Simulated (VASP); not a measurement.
Input of a VASP 6.6.1 run:

File INCAR:

```
SYSTEM = MoS2
PREC = Accurate ; ENCUT = 520
EDIFF = 1E-6 ; ISMEAR = 1
SIGMA = 0.1334 ; LREAL = .False.
LASPH = .True. ; NELM = 80
ALGO = Normal ; ISIF = 2
LWAVE = .False. ; LCHARG = .False.
GGA = PE ; NBANDS = 20
```

KPOINTS

```
regular mesh
0
Gamma
  9 9 9
  0 0 0
```

POSCAR

```
MoS2
1.0
    3.1512530000      0.0000000000      0.0000000000
   -1.5756270000      2.7290700000      0.0000000000
   -1.5756270000      0.9096900000      6.1876370000
S Mo
2 1
Direct
    0.7497000000      0.2503000000      0.2490000000
    0.5833000000      0.4167000000      0.7500000000
    0.3333000000      0.6667000000      0.0000000000
```

Potentials or basis: VASP PAW PBE potentials, release 64 (S, Mo_sv).

Launch:

```console
$ cat potpaw_PBE.64/S/POTCAR potpaw_PBE.64/Mo_sv/POTCAR > POTCAR
$ mpirun -np 1 vasp_std > vasp.out
```

Task: Predict the band gap on the k mesh.

Result: 1.04 eV (least direct gap 1.75 eV).

Task: Estimate the largest force.

Result: 0.522 eV/Å.

Task: Estimate the pressure.

Result: 5.7 GPa.

Stress tensor (GPa, compression positive):
```
 5.17  0.00 -0.01
 0.00  5.17  0.01
-0.01  0.01  6.65
```

Caveat: the cell stands under pressure. A k mesh can miss the band edges.

Time and hardware: a run of the PBE single point behind this (3 atoms in its input) took 6.6 min of wall time on one MPI rank of AMD EPYC 7571. The host was shared with other jobs, which can slow a run.
